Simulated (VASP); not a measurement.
Set up this calculation in VASP 6.6.1, as the native input.

- Task: single point
- Functional: r2SCAN
- Potentials or basis: VASP PAW PBE potentials, release 64 (Ti_sv)
- Cutoff: 520 eV
- k mesh: 12 × 12 × 14
- Occupations: gaussian, width 0.1 eV
- Spin: no spin polarisation
- Dipole correction: no
- Further INCAR settings: ALGO = Normal; EDIFF = 1e-06; NBANDS = 25

Ti:

```
Ti
1.0
     4.46951    0.00000    0.00000
    -2.23476    3.87071    0.00000
     0.00000    0.00000    2.77361
Ti
3
Direct
  0.00000 0.00000 0.00000
  0.33333 0.66667 0.50000
  0.66667 0.33333 0.50000
```

This isn't the form of Ti at room conditions, which is hcp.

The input as run:

POSCAR

```
Ti
1.0
    4.4695148562      0.0000000000      0.0000000000
   -2.2347574281      3.8707134080      0.0000000000
    0.0000000000      0.0000000000      2.7736050793
Ti
3
Direct
    0.0000000000      0.0000000000      0.0000000000
    0.3333333333      0.6666666667      0.5000000000
    0.6666666667      0.3333333333      0.5000000000
```

INCAR.step1

```
SYSTEM = Ti
PREC = Accurate
ENCUT = 520
ISMEAR = 0
SIGMA = 0.1
LREAL = .False.
LASPH = .True.
NELM = 100
NBANDS = 25
GGA = PE
ALGO = Normal
EDIFF = 1E-4
LWAVE = .True.
LCHARG = .False.
```

INCAR.step2

```
SYSTEM = Ti
PREC = Accurate
ENCUT = 520
EDIFF = 1E-6
ISMEAR = 0
SIGMA = 0.1
LREAL = .False.
LASPH = .True.
NELM = 100
ALGO = Normal
ISIF = 2
LWAVE = .False.
LCHARG = .False.
METAGGA = R2SCAN
LMIXTAU = .True.
NBANDS = 25
ISTART = 1
```

KPOINTS

```
regular mesh
0
Gamma
  12 12 14
  0 0 0
```

Potentials or basis: VASP PAW PBE potentials, release 64 (Ti_sv).

The run is started by

```console
$ cat potpaw_PBE.64/Ti_sv/POTCAR > POTCAR
$ cp INCAR.step1 INCAR
$ mpirun -np 1 vasp_std > vasp.out
$ cp INCAR.step2 INCAR
$ mpirun -np 1 vasp_std > vasp.out
```

Results of the run:

```json
{
 "Pressure": "8.6 GPa",
 "Band gap on the k mesh": "zero (bands 18 and 19 overlap by 0.33 eV)"
}
```

Caveat: the cell stands under pressure; the PAW data sets were made with another functional, which shifts forces and pressure a little.

Wall time 22 min on 1 thread of AMD EPYC 7R43 64-Core Processor (Zen 3) (shared host), peak memory 0.24 GiB.
